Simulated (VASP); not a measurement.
Input of a VASP 6.6.1 run:

File INCAR:

```
SYSTEM = V
ALGO     = Normal         ! electronic algorithm
EDIFF    = 1E-6           ! SCF threshold, eV
ENCUT    = 500            ! plane-wave cutoff, eV
GGA      = CA             ! functional
GGA_COMPAT= .FALSE.      
ISIF     = 2              ! what is computed and relaxed
ISMEAR   = 0              ! smearing method
LASPH    = .TRUE.         ! aspherical terms in the spheres
LCHARG   = .FALSE.        ! write CHGCAR
LREAL    = .FALSE.        ! projectors in reciprocal space
LWAVE    = .FALSE.        ! write WAVECAR
NBANDS   = 12             ! bands
NELM     = 120            ! most SCF steps
PREC     = Accurate       ! precision mode
SIGMA    = 0.1            ! smearing width, eV
```

File KPOINTS:

```
k-points
0
G
  20 20 20
  0 0 0
```

Contents of POSCAR:

```
V
1.0
   -1.4631974097      1.4631974097      1.4631974097
    1.4631974097     -1.4631974097      1.4631974097
    1.4631974097      1.4631974097     -1.4631974097
V
1
Direct
    0.0000000000      0.0000000000      0.0000000000
```

Potentials or basis: VASP PAW LDA potentials, release 64 (V_sv).

Run with:

```bash
$ cat potpaw_LDA.64/V_sv/POTCAR > POTCAR
$ mpirun -np 1 vasp_std > vasp.out
```

(1) Estimate the band gap on the k mesh.

(2) What does it give for the pressure?

Results:

(1) zero (an odd number of electrons rules out a gap without spin polarisation).

(2) 0.4 GPa.

Run time: the LDA single point behind this needed 21 s (wall time) on one MPI rank of Intel Xeon 8481C. The host was shared with other jobs.
